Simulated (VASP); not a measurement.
A run of VASP 6.6.1 is set up as follows.

File INCAR:

```
SYSTEM = Ta
PREC     = Accurate       ! precision mode
ENCUT    = 500            ! plane-wave cutoff, eV
EDIFF    = 1E-6           ! SCF threshold, eV
ISMEAR   = 0              ! smearing method
SIGMA    = 0.15           ! smearing width, eV
LREAL    = .False.        ! projectors in reciprocal space
LASPH    = .True.         ! aspherical terms in the spheres
NELM     = 120            ! most SCF steps
ALGO     = Normal         ! electronic algorithm
ISIF     = 2              ! what is computed and relaxed
LWAVE    = .False.        ! write WAVECAR
LCHARG   = .False.        ! write CHGCAR
GGA      = PE             ! functional
NBANDS   = 30             ! bands
GGA_COMPAT= .False.      
KPAR     = 4
```

KPOINTS

```
regular mesh
0
Gamma
  22 22 7
  0 0 0
```

File POSCAR:

```
Ta
1.0
   -1.6593948201      1.6593948201     -1.6593948201
   -1.6593948201     -1.6593948201      1.6593948201
   -0.1659394820      6.8035187623      6.4716397983
Ta
4
Direct
   -0.0875000000      0.0000000000      0.8750000000
    0.4875000000      0.5000000000      0.1250000000
   -0.0375000000      0.0000000000      0.3750000000
    0.4375000000      0.5000000000      0.6250000000
```

Potentials or basis: VASP PAW PBE potentials, release 64 (Ta_pv).

The run is started by

```console
$ cat potpaw_PBE.64/Ta_pv/POTCAR > POTCAR
$ mpirun -np 4 vasp_std > vasp.out
```

(1) What does it give for the pressure?

(2) What does it give for the band gap on the k mesh?

Answers

(1) 0.5 GPa.

(2) zero (bands 22 and 23 overlap by 1.93 eV).

Caveat: the cell differs from its parent crystal (the part above a cut slid along it); spin-orbit coupling is left out, which moves the levels of the heavy elements.

Run time: the PBE single point behind this (4 atoms in its input) needed 24 min of wall time on 4 MPI ranks of AMD EPYC 9755. The host was shared, so the time is rough.
